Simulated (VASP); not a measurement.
Here is a VASP 6.6.1 calculation.

The input INCAR:

```
ALGO = Normal
EDIFF = 1E-7
EDIFFG = -0.08
ENCUT = 600
GGA = PE
IBRION = 2
ISIF = 3
ISMEAR = 0
LASPH = T
LCHARG = F
LREAL = F
LWAVE = F
NELM = 80
NSW = 36
PREC = Accurate
SIGMA = 0.2
```

Contents of KPOINTS:

```
k-points
0
Gamma
  6 6 1
```

Contents of POSCAR:

```
Si4C3
1.0
    3.2564975600      0.0000000000      0.0000000000
   -1.6282487800      2.8202096200      0.0000000000
    0.0000000000      0.0000000000     18.5213298900
Si C
8 6
Direct
    0.6666666700      0.3333333300      0.2637000000
    0.3333333300      0.6666666700      0.1319000000
    0.0000000000      0.0000000000      0.0000000000
    0.3333333300      0.6666666700      0.7912000000
    0.6666666700      0.3333333300      0.6593000000
    0.0000000000      0.0000000000      0.3956000000
    0.3333333300      0.6666666700      0.5275000000
    0.3333333300      0.6666666700      0.9203000000
    0.3333333300      0.6666666700      0.2390000000
    0.0000000000      0.0000000000      0.1071000000
    0.6666666700      0.3333333300      0.7665000000
    0.3333333300      0.6666666700      0.6346000000
    0.6666666700      0.3333333300      0.3709000000
    0.0000000000      0.0000000000      0.5027000000
```

Potentials or basis: VASP PAW PBE potentials, release 64 (Si, C).

The run is started by

```console
$ cat potpaw_PBE.64/Si/POTCAR potpaw_PBE.64/C/POTCAR > POTCAR
$ mpirun -np 1 vasp_std > vasp.out
```

Q: What does it give for the space group after relaxing (to 0.1 Å)?

A: P3m1 (No. 156).

Q: Predict the relaxed cell.

A: a = 3.118 Å, b = 3.118 Å, c = 18.953 Å, α = 90.00°, β = 90.00°, γ = 120.00°.

The path:
| step | energy change (eV) | largest force (eV/Å) | pressure (GPa) | volume (Å³) |
| --- | --- | --- | --- | --- |
| 1 | 0.0000 | 2.2102 | -10.31 | 170.10 |
| 2 | -0.8289 | 1.9425 | 13.27 | 151.47 |
| 3 | -1.1706 | 1.3977 | 3.84 | 157.51 |
| 4 | -1.3994 | 0.5614 | -0.71 | 160.88 |
| 5 | -1.3995 | 0.5540 | -0.63 | 160.82 |
| 6 | -1.4284 | 0.3381 | -0.32 | 160.13 |
| 7 | -1.4292 | 0.3824 | -0.25 | 159.99 |
| 8 | -1.4401 | 0.1751 | 0.35 | 159.33 |
| 9 | -1.4403 | 0.1946 | 0.45 | 159.22 |
| 10 | -1.4451 | 0.1162 | -0.14 | 159.64 |
| 11 | -1.4451 | 0.1156 | -0.13 | 159.63 |
| 12 | -1.4466 | 0.0367 | -0.05 | 159.54 |

Caveat: the k points lie up to 0.39 Å⁻¹ apart in the final cell, too coarse for converged energies and pressures of a metal; the relaxation stopped at a loose force limit of 0.08 eV/Å, so its end isn't a converged minimum.

Cost: the PBE cell relaxation behind this (14 atoms in its input) needed 10 min of wall time on one MPI rank of Intel Xeon Platinum 8259CL (Skylake/Cascade Lake). The host was shared, so the time is rough.
